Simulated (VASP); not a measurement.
# MoW3 (Pm-3n) in VASP: a series of runs

The runs below take MoW3 through single point, relaxation of cell and atoms, with PBE.

Program: VASP 6.6.1. These are calculated values, not measurements. Logs are shortened: lines on timing, memory, paths and dates and some standing lists are left out, and cuts for length are marked.

**1. The cell of the first run**

It takes space group Pm-3n (No. 223, cubic). Conventional cell: a = 5.075 Å, b = 5.075 Å, c = 5.075 Å, α = 90.00°, β = 90.00°, γ = 90.00°. Mo (site symmetry m-3) has 12 W at 2.84 Å within 3.7 Å. W (site symmetry -4m2) has 10 W at 2.54 to 3.11 Å and 4 Mo at 2.84 Å within 3.3 Å.

The cell was generated, and may not be a known phase.

**2. Single point, PBE**

The input, INCAR:

```
PREC = Accurate
ENCUT = 500
EDIFF = 1E-6
ISMEAR = 0
SIGMA = 0.2
LREAL = F
LASPH = T
NELM = 120
ALGO = Normal
ISIF = 2
LWAVE = F
LCHARG = F
GGA = PE
NBANDS = 66
GGA_COMPAT = F
```

The input, KPOINTS:

```
Automatic mesh
0
Gamma
  3 3 3
```

The input, POSCAR:

```
MoW3
1.0
    5.0745558276      0.0000000000      0.0000000000
    0.0000000000      5.0745558276      0.0000000000
    0.0000000000      0.0000000000      5.0745558276
Mo W
2 6
Direct
    0.5000000000      0.5000000000      0.5000000000
    0.0000000000      0.0000000000      0.0000000000
    0.5000000000      0.2500000000      0.0000000000
    0.5000000000      0.7500000000      0.0000000000
    0.2500000000      0.0000000000      0.5000000000
    0.7500000000      0.0000000000      0.5000000000
    0.0000000000      0.5000000000      0.2500000000
    0.0000000000      0.5000000000      0.7500000000
```

Potentials or basis: VASP PAW PBE potentials, release 64 (Mo_sv, W_sv).

Command:

```
cat potpaw_PBE.64/Mo_sv/POTCAR potpaw_PBE.64/W_sv/POTCAR > POTCAR
mpirun -np 1 vasp_std > vasp.out
```

OUTCAR:

```text
PREC = Accurate
   ENCUT = 500
   EDIFF = 1E-6
   ISMEAR = 0
   LREAL = F
   LASPH = T
   NELM = 120
   ISIF = 2
   GGA = PE

 ion  position               nearest neighbor table
   1  0.500  0.500  0.500-   3 2.84   4 2.84   5 2.84   6 2.84   7 2.84   8 2.84   3 2.84   4 2.84
                             5 2.84   6 2.84   7 2.84   8 2.84
   2  0.000  0.000  0.000-   3 2.84   4 2.84   5 2.84   6 2.84   7 2.84   8 2.84   5 2.84   6 2.84
                             7 2.84   8 2.84   3 2.84   4 2.84
   3  0.500  0.250  0.000-   4 2.54   4 2.54   1 2.84   1 2.84   2 2.84   2 2.84   8 3.11   5 3.11
                             5 3.11   6 3.11   6 3.11   7 3.11   7 3.11   8 3.11
   4  0.500  0.750  0.000-   3 2.54   3 2.54   1 2.84   1 2.84   2 2.84   2 2.84   8 3.11   5 3.11
                             5 3.11   6 3.11   6 3.11   7 3.11   7 3.11   8 3.11
   5  0.250  0.000  0.500-   6 2.54   6 2.54   1 2.84   2 2.84   1 2.84   2 2.84   8 3.11   4 3.11
                             3 3.11   4 3.11   3 3.11   7 3.11   8 3.11   7 3.11
   6  0.750  0.000  0.500-   5 2.54   5 2.54   1 2.84   2 2.84   1 2.84   2 2.84   8 3.11   4 3.11
                             3 3.11   4 3.11   3 3.11   7 3.11   8 3.11   7 3.11
   7  0.000  0.500  0.250-   8 2.54   8 2.54   1 2.84   2 2.84   2 2.84   1 2.84   3 3.11   4 3.11
                             5 3.11   5 3.11   6 3.11   6 3.11   3 3.11   4 3.11
   8  0.000  0.500  0.750-   7 2.54   7 2.54   1 2.84   2 2.84   2 2.84   1 2.84   3 3.11   4 3.11
                             5 3.11   5 3.11   6 3.11   6 3.11   3 3.11   4 3.11

  LATTYP: Found a simple cubic cell.
 ALAT       =     5.0745558276

  Lattice vectors:

 A1 = (   5.0745558276,   0.0000000000,   0.0000000000)
 A2 = (   0.0000000000,   5.0745558276,   0.0000000000)
 A3 = (   0.0000000000,   0.0000000000,   5.0745558276)

Analysis of symmetry for initial positions (statically):
=====================================================================
 Subroutine PRICEL returns:
 Original cell was already a primitive cell.

 Routine SETGRP: Setting up the symmetry group for a
 simple cubic supercell.

 Subroutine GETGRP returns: Found 48 space group operations
 (whereof 24 operations were pure point group operations)
 out of a pool of 48 trial point group operations.

The static configuration has the point symmetry T_h .
 The point group associated with its full space group is O_h .

Analysis of symmetry for dynamics (positions and initial velocities):
=====================================================================
 Subroutine PRICEL returns:
 Original cell was already a primitive cell.

 Routine SETGRP: Setting up the symmetry group for a
 simple cubic supercell.

 Subroutine GETGRP returns: Found 48 space group operations
 (whereof 24 operations were pure point group operations)
 out of a pool of 48 trial point group operations.

The dynamic configuration has the point symmetry T_h .
 The point group associated with its full space group is O_h .

 Subroutine INISYM returns: Found 48 space group operations
 (whereof 24 operations are pure point group operations),
 and found     1 'primitive' translations

----------------------------------------------------------------------------------------

                                     Primitive cell

  volume of cell :     130.6755

  direct lattice vectors                    reciprocal lattice vectors
     5.074555828  0.000000000  0.000000000     0.197061582  0.000000000  0.000000000
     0.000000000  5.074555828  0.000000000     0.000000000  0.197061582  0.000000000
     0.000000000  0.000000000  5.074555828     0.000000000  0.000000000  0.197061582

  length of vectors
     5.074555828  5.074555828  5.074555828     0.197061582  0.197061582  0.197061582

  position of ions in fractional coordinates (direct lattice)
     0.500000000  0.500000000  0.500000000
     0.000000000  0.000000000  0.000000000
     0.500000000  0.250000000  0.000000000
     0.500000000  0.750000000  0.000000000
     0.250000000  0.000000000  0.500000000
     0.750000000  0.000000000  0.500000000
     0.000000000  0.500000000  0.250000000
     0.000000000  0.500000000  0.750000000

  ion indices of the primitive-cell ions
   primitive index   ion index
                 1           1
                 2           2
                 3           3
                 4           4
                 5           5
                 6           6
                 7           7
                 8           8

----------------------------------------------------------------------------------------

 KPOINTS: Automatic mesh

Automatic generation of k-mesh.
 Grid dimensions read from file:
 generate k-points for:    3    3    3

 Generating k-lattice:

  Cartesian coordinates                     Fractional coordinates (reciprocal lattice)
     0.065687194  0.000000000  0.000000000     0.333333333  0.000000000  0.000000000
     0.000000000  0.065687194  0.000000000     0.000000000  0.333333333  0.000000000
     0.000000000  0.000000000  0.065687194     0.000000000  0.000000000  0.333333333

  Length of vectors
     0.065687194  0.065687194  0.065687194

  Shift w.r.t. Gamma in fractional coordinates (k-lattice)
     0.000000000  0.000000000  0.000000000

 Subroutine IBZKPT returns following result:
 ===========================================

 Found      4 irreducible k-points:

 Following reciprocal coordinates:
            Coordinates               Weight
  0.000000  0.000000  0.000000      1.000000
  0.333333  0.000000  0.000000      6.000000
  0.333333  0.333333  0.000000     12.000000
  0.333333  0.333333  0.333333      8.000000
   k-points           NKPTS =      4   k-points in BZ     NKDIM =      4   number of bands    NBANDS=     66
   number of dos      NEDOS =    301   number of ions     NIONS =      8
   total plane-waves  NPLWV =  64000
   dimension x,y,z NGX =    40 NGY =   40 NGZ =   40
   dimension x,y,z NGXF=    80 NGYF=   80 NGZF=   80
   ions per type =               2   6
   NGX,Y,Z   is equivalent  to a cutoff of  13.10, 13.10, 13.10 a.u.
   NGXF,Y,Z  is equivalent  to a cutoff of  26.21, 26.21, 26.21 a.u.
 SYSTEM =  unknown system
   PREC   = accura    normal or accurate (medium, high low for compatibility)
   ISTART =      0    job   : 0-new  1-cont  2-samecut
   ICHARG =      2    charge: 1-file 2-atom 10-const
   ISPIN  =      1    spin polarized calculation?
   LNONCOLLINEAR =      F non collinear calculations
   LSORBIT =      F    spin-orbit coupling
   LASPH  =      T    aspherical Exc in radial PAW
   ENCUT  =  500.0 eV  36.75 Ry    6.06 a.u.   9.25  9.25  9.25*2*pi/ulx,y,z
   NELM   =    120;   NELMIN=  2; NELMDL= -5     # of ELM steps
   EDIFF  = 0.1E-05   stopping-criterion for ELM
   LREAL  =      F    real-space projection
   EDIFFG = 0.1E-04   stopping-criterion for IOM
   NSW    =      0    number of steps for IOM
   IBRION =     -1    ionic relax: 0-MD 1-quasi-New 2-CG
   NFREE  =      0    steps in history (QN), initial steepest desc. (CG)
   ISIF   =      2    stress and relaxation
   ISYM   =      2    0-nonsym 1-usesym 2-fastsym
   POTIM  = 0.5000    time-step for ionic-motion
   TEBEG  =    0.0;   TEEND  =   0.0 temperature during run
   PSTRESS=    0.0 pullay stress
   NELECT =     112.0000    total number of electrons
   NUPDOWN=      -1.0000    fix difference up-down
   EMIN   =  10.00;   EMAX   =-10.00  energy-range for DOS
   EFERMI =   0.00;   METHOD = LEGACY
   ISMEAR =     0;   SIGMA  =   0.20  broadening in eV -4-tet -1-fermi 0-gaus
   EFERMI_NEDOS =   21; number of points for ismear=-14 and -15
   IALGO  =     38    algorithm
   IMIX   =      4    mixing-type and parameters
     AMIX     =   0.40;   BMIX     =  1.00
     AMIX_MAG =   1.60;   BMIX_MAG =  1.00
  volume/ion in A,a.u.               =      16.33       110.23
  Fermi-wavevector in a.u.,A,eV,Ry     =   1.555068  2.938653 32.902118  2.418237
  Thomas-Fermi vector in A             =   2.659063
   LORBIT       =      0    0 simple, 1 ext, 2 COOP (PROOUT), +10 PAW based schemes
   GGA     = PE    functional components
   LHFCALC =     F    Hartree Fock is set to
   AEXX    =    0.0000 exact exchange contribution
   IVDW    =     0    specifies the selected vdW correction
   LEPSILON=     F    determine dielectric tensor
   LRPA    =     F    only Hartree local field effects (RPA)
 non-spin polarized calculation
 Gauss-broadening in eV      SIGMA  =   0.20
  energy-cutoff  :      500.00
  volume of cell :      130.68
 maximum number of plane-waves:      3346
 NGX is ok and might be reduce to    40

 number of electron     111.9999990 magnetization

 Free energy of the ion-electron system (eV)
  ---------------------------------------------------
  ext. energy  EPLUGINS =         0.00000000
  ---------------------------------------------------
  free energy    TOTEN  =       -98.68890988 eV

  energy without entropy =      -98.58718619  energy(sigma->0) =      -98.63804803

 E-fermi :  10.8959     XC(G=0): -13.3760

 val. band max:       10.8119777168   @ k =   0.3333   0.0000   0.0000
 cond. band min:      10.9094282648   @ k =   0.3333   0.3333   0.0000
 fundamental gap:      0.0974505480
 Fermi energy:        10.8959438175

 k-point     1 :       0.0000    0.0000    0.0000
  band No.  band energies     occupation
      1     -62.9981      2.00000
      2     -62.9644      2.00000
      3     -62.9644      2.00000
      4     -62.8290      2.00000
      5     -62.8290      2.00000
      6     -62.8290      2.00000
[... 58 lines left out ...]
     65      12.7267      0.00000
     66      13.9751      0.00000

 k-point     2 :       0.3333    0.0000    0.0000
  band No.  band energies     occupation
      1     -62.9854      2.00000
      2     -62.9706      2.00000
      3     -62.9352      2.00000
      4     -62.8653      2.00000
      5     -62.8290      2.00000
      6     -62.8290      2.00000
[... 58 lines left out ...]
     65      13.5002      0.00000
     66      13.5261      0.00000

 k-point     3 :       0.3333    0.3333    0.0000
  band No.  band energies     occupation
      1     -62.9773      2.00000
      2     -62.9465      2.00000
      3     -62.9312      2.00000
      4     -62.8682      2.00000
      5     -62.8628      2.00000
      6     -62.8290      2.00000
[... 58 lines left out ...]
     65      13.4552      0.00000
     66      13.7894      0.00000

 k-point     4 :       0.3333    0.3333    0.3333
  band No.  band energies     occupation
      1     -62.9476      2.00000
      2     -62.9352      2.00000
      3     -62.9352      2.00000
      4     -62.8671      2.00000
      5     -62.8671      2.00000
      6     -62.8631      2.00000
[... 58 lines left out ...]
     65      13.2339      0.00000
     66      13.5571      0.00000

------------------------ aborting loop because EDIFF is reached ----------------------------------------

  FORCE on cell =-STRESS in cart. coord.  units (eV):
  Direction    XX          YY          ZZ          XY          YZ          ZX
  --------------------------------------------------------------------------------------
  -------------------------------------------------------------------------------------
  Total        0.3022247      0.3022247      0.3022247     -0.0000000      0.0000000      0.0000000
  in kB        3.7054963      3.7054963      3.7054963     -0.0000000      0.0000000      0.0000000
  external PRESSURE =       3.7054963 kB  Pullay stress =       0.0000000 kB

 VOLUME and BASIS-vectors are now :
 -----------------------------------------------------------------------------
  energy-cutoff  :      500.00
  volume of cell :      130.68
      direct lattice vectors                 reciprocal lattice vectors
     5.074555828  0.000000000  0.000000000     0.197061582  0.000000000  0.000000000
     0.000000000  5.074555828  0.000000000     0.000000000  0.197061582  0.000000000
     0.000000000  0.000000000  5.074555828     0.000000000  0.000000000  0.197061582

 POSITION                                       TOTAL-FORCE (eV/Angst)
 -----------------------------------------------------------------------------------
      2.53728      2.53728      2.53728        -0.000000     -0.000000      0.000000
      0.00000      0.00000      0.00000        -0.000000     -0.000000      0.000000
      2.53728      1.26864      0.00000         0.000000      0.000000      0.000000
      2.53728      3.80592      0.00000         0.000000     -0.000000     -0.000000
      1.26864      0.00000      2.53728         0.000000      0.000000     -0.000000
      3.80592      0.00000      2.53728        -0.000000     -0.000000     -0.000000
      0.00000      2.53728      1.26864        -0.000000     -0.000000      0.000000
      0.00000      2.53728      3.80592        -0.000000     -0.000000      0.000000
 -----------------------------------------------------------------------------------
    total drift:                               -0.000000     -0.000000      0.000000

  FREE ENERGIE OF THE ION-ELECTRON SYSTEM (eV)
  ---------------------------------------------------
  free  energy   TOTEN  =       -98.6889098812 eV

  energy  without entropy=      -98.5871861880  energy(sigma->0) =      -98.63804803
```

It took 35 s on 1 thread of Intel Xeon (Emerald Rapids), shared host; peak memory 0.24 GiB.

What came out:

```
Free energy            : -98.6889 eV
Pressure               : 0.4 GPa
Band gap on the k mesh : zero (bands 56 and 57 overlap by 0.54 eV)
```

Caveat: the k points lie up to 0.41 Å⁻¹ apart, too coarse for converged energies and pressures of a metal; spin-orbit coupling is left out, which moves the levels of the heavy elements.

**3. Relaxation of cell and atoms, PBE**

The input, INCAR:

```
  ALGO = Normal
  EDIFF = 1E-7
  EDIFFG = -0.01
  ENCUT = 500
  GGA = PE
  GGA_COMPAT = F
  IBRION = 2
  ISIF = 3
  ISMEAR = 0
  LASPH = T
  LCHARG = F
  LREAL = F
  LWAVE = F
  NELM = 120
  NELMIN = 4
  NSW = 100
  PREC = Accurate
  SIGMA = 0.1
```

The input, KPOINTS:

```
k-points
0
Gamma
  6 6 6
```

POSCAR is that of step 2.

Potentials or basis: VASP PAW PBE potentials, release 64 (Mo_sv, W_sv).

Command:

```
cat potpaw_PBE.64/Mo_sv/POTCAR potpaw_PBE.64/W_sv/POTCAR > POTCAR
mpirun -np 1 vasp_std > vasp.out
```

It took 3.7 min on 1 thread of Oxide Virtual Turin-like, shared host; peak memory 0.28 GiB.

Results (log left out):

```
Free energy             : -98.7408 eV
Pressure after relaxing : 0.0 GPa
Band gap on the k mesh  : zero (bands 56 and 57 overlap by 1.00 eV)
```

Final structure:
```cif
data_structure
_symmetry_space_group_name_H-M 'P 1'
_symmetry_Int_Tables_number 1
_cell_length_a 5.0746
_cell_length_b 5.0746
_cell_length_c 5.0746
_cell_angle_alpha 90.000
_cell_angle_beta 90.000
_cell_angle_gamma 90.000
_cell_volume 130.68
loop_
_atom_site_label
_atom_site_type_symbol
_atom_site_fract_x
_atom_site_fract_y
_atom_site_fract_z
_atom_site_occupancy
Mo1 Mo 0.50000 0.50000 0.50000 1
Mo2 Mo 0.00000 0.00000 0.00000 1
W1 W 0.50000 0.25000 0.00000 1
W2 W 0.50000 0.75000 0.00000 1
W3 W 0.25000 0.00000 0.50000 1
W4 W 0.75000 0.00000 0.50000 1
W5 W 0.00000 0.50000 0.25000 1
W6 W 0.00000 0.50000 0.75000 1
```

Levels at points of the mesh, in eV from the Fermi level:
```csv
k point,band 52,band 53,band 54,band 55,band 56,band 57,band 58,band 59,band 60,band 61
"(0.00, 0.00, 0.00)",-1.93,-1.51,-1.51,-0.68,-0.68,-0.68,1.40,1.40,1.40,1.41
"(0.50, 0.00, 0.00)",-1.20,-1.10,-1.10,-0.84,-0.84,0.48,0.48,0.68,0.68,0.88
"(0.50, 0.50, 0.00)",-1.54,-1.32,-0.88,-0.88,0.17,0.17,0.30,0.55,1.08,1.10
"(0.50, 0.50, 0.50)",-1.38,-1.38,-1.38,-1.38,-1.38,1.22,1.22,1.22,1.22,1.22
```

Caveat: the relaxation stopped at its first step, so nothing moved; spin-orbit coupling is left out, which moves the levels of the heavy elements.

The gap in the log of VASP goes by the Fermi energy; the results here count the filled bands.